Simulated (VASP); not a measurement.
Write the native input for VASP 6.6.1 that does the following.

```
Task                   : single point
Functional             : r2SCAN
Potentials or basis    : VASP PAW PBE potentials, release 64 (Pb_d)
Cutoff                 : 550 eV
k mesh                 : 14 × 14 × 14
Occupations            : gaussian, width 0.1 eV
Spin                   : no spin polarisation
Dipole correction      : no
Further INCAR settings : ALGO = Normal; EDIFF = 1e-06; NBANDS = 13
```

The system is Pb.

```
Pb
1.0
     0.00000    2.47256    2.47256
     2.47256    0.00000    2.47256
     2.47256    2.47256    0.00000
Pb
1
Direct
  0.00000 0.00000 0.00000
```

The input as run:

POSCAR

```
Pb
1.0
    0.0000000000      2.4725621059      2.4725621059
    2.4725621059      0.0000000000      2.4725621059
    2.4725621059      2.4725621059      0.0000000000
Pb
1
Direct
    0.0000000000      0.0000000000      0.0000000000
```

INCAR.step1

```
PREC = Accurate ; ENCUT = 550
ISMEAR = 0 ; SIGMA = 0.1
LREAL = False ; LASPH = True
NELM = 120 ; NBANDS = 13
GGA = PE ; ALGO = Normal
EDIFF = 1E-5 ; LWAVE = True
LCHARG = False ; GGA_COMPAT = False
```

INCAR.step2

```
PREC = Accurate ; ENCUT = 550
EDIFF = 1E-6 ; ISMEAR = 0
SIGMA = 0.1 ; LREAL = False
LASPH = True ; NELM = 120
ALGO = Normal ; ISIF = 2
LWAVE = False ; LCHARG = False
METAGGA = R2SCAN ; LMIXTAU = True
NBANDS = 13 ; ISTART = 1
GGA_COMPAT = False
```

KPOINTS

```
regular mesh
0
Gamma
  14 14 14
```

Potentials or basis: VASP PAW PBE potentials, release 64 (Pb_d).

Run with:

```console
$ cat potpaw_PBE.64/Pb_d/POTCAR > POTCAR
$ cp INCAR.step1 INCAR
$ mpirun -np 1 vasp_std > vasp.out
$ cp INCAR.step2 INCAR
$ mpirun -np 1 vasp_std > vasp.out
```

Results of the run:

```
Pressure               : 1.4 GPa
Band gap on the k mesh : zero (bands 7 and 8 overlap by 9.36 eV)
```

Caveat: the PAW data sets were made with another functional, which shifts forces and pressure a little; spin-orbit coupling is left out, which moves the levels of the heavy elements.

It took 3.2 min on 1 thread of Intel Xeon 8481C, on a shared host, peak memory 0.19 GiB.
